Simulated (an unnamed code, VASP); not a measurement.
**One calculation of Si2F3, two programs**

INCAR

```
PREC = Accurate
ENCUT = 520
EDIFF = 1E-6
ISMEAR = 0
SIGMA = 0.1
LREAL = False
LASPH = True
NELM = 60
ALGO = Normal
ISIF = 2
LWAVE = False
LCHARG = False
GGA = PE
NBANDS = 40
```

Contents of KPOINTS:

```
Automatic mesh
0
Gamma
  6 6 6
```

Contents of POSCAR:

```
Si2F3
1.0
    2.7097326597      1.5644648805      4.9321203628
   -2.7097326597      1.5644648805      4.9321203628
    0.0000000000     -3.1289297611      4.9321203628
Si F
4 6
Direct
    0.8521800000      0.8521800000      0.8521800000
    0.6478200000      0.6478200000      0.6478200000
    0.1478200000      0.1478200000      0.1478200000
    0.3521800000      0.3521800000      0.3521800000
    0.0562500000      0.4437500000      0.7500000000
    0.7500000000      0.0562500000      0.4437500000
    0.4437500000      0.7500000000      0.0562500000
    0.9437500000      0.5562500000      0.2500000000
    0.2500000000      0.9437500000      0.5562500000
    0.5562500000      0.2500000000      0.9437500000
```

Input for the unnamed code:

```yaml
crystal:
  lattice:
    - [2.7097326597, 1.5644648805, 4.9321203628]
    - [-2.7097326597, 1.5644648805, 4.9321203628]
    - [0.0, -3.1289297611, 4.9321203628]
  atoms:
    - { symbol: Si, position: [0.85218, 0.85218, 0.85218] }
    - { symbol: Si, position: [0.64782, 0.64782, 0.64782] }
    - { symbol: Si, position: [0.14782, 0.14782, 0.14782] }
    - { symbol: Si, position: [0.35218, 0.35218, 0.35218] }
    - { symbol: F, position: [0.05625, 0.44375, 0.75] }
    - { symbol: F, position: [0.75, 0.05625, 0.44375] }
    - { symbol: F, position: [0.44375, 0.75, 0.05625] }
    - { symbol: F, position: [0.94375, 0.55625, 0.25] }
    - { symbol: F, position: [0.25, 0.94375, 0.55625] }
    - { symbol: F, position: [0.55625, 0.25, 0.94375] }
basis:
  ecutwfc: 420
kpoints:
  mp_grid: { grid: [6, 6, 6] }
hamiltonian:
  xc: pbe
scf:
  occupations: { method: gaussian, width: 0.1 }
  lower_state_search: "off"
output:
  forces: true
  stress: true
  eigenvalues: true
```

Alike in both runs: task single point; functional PBE; k mesh 6 × 6 × 6; occupations gaussian, width 0.1 eV; no spin polarisation.

|  | VASP | unnamed code |
| --- | --- | --- |
| version | VASP 6.6.1 | unnamed code |
| potentials or method | VASP PAW PBE potentials, release 64 (Si, F) | scalar-relativistic, plane waves, PAW |
| plane-wave cutoff (eV) | 520 | 420 |
| valence electrons in the cell | 58 | 58 |

VASP gave:

| Property | Result |
| --- | --- |
| gap on the k mesh at the Fermi level (eV) | none |
| pressure (GPa) | 26.6 |
| traceless stress, the component that is largest in VASP (GPa) | -3.79 |
| rms of the force components (eV/Å) | 0.276 |

Task: Estimate the unnamed code's values.

Result: gap on the k mesh at the Fermi level (eV): none; pressure (GPa): 26.8; traceless stress, the component that is largest in VASP (GPa): -3.78; rms of the force components (eV/Å): 0.279.

Atom by atom the forces differ by 0.003 eV/Å (rms over components). A gap of «none» marks a metal or a gap that the smearing closes. The functional is the same, so the differences come from potentials, cutoffs and numerics.

Time and hardware:

- unnamed code: 4 s of wall time on 1 thread of an Intel Xeon 6975P-C (Granite Rapids), started by `dft run input.yaml --threads 1 --pin off --max-ram 2560MiB --backend cpu --events-out ev --progress --plain --runs-dir out`.

Each time is that of a single run on a shared host, so it is rough. A run may also have computed things that aren't shown. The unnamed code was a development build. These times show the scale of the cost.
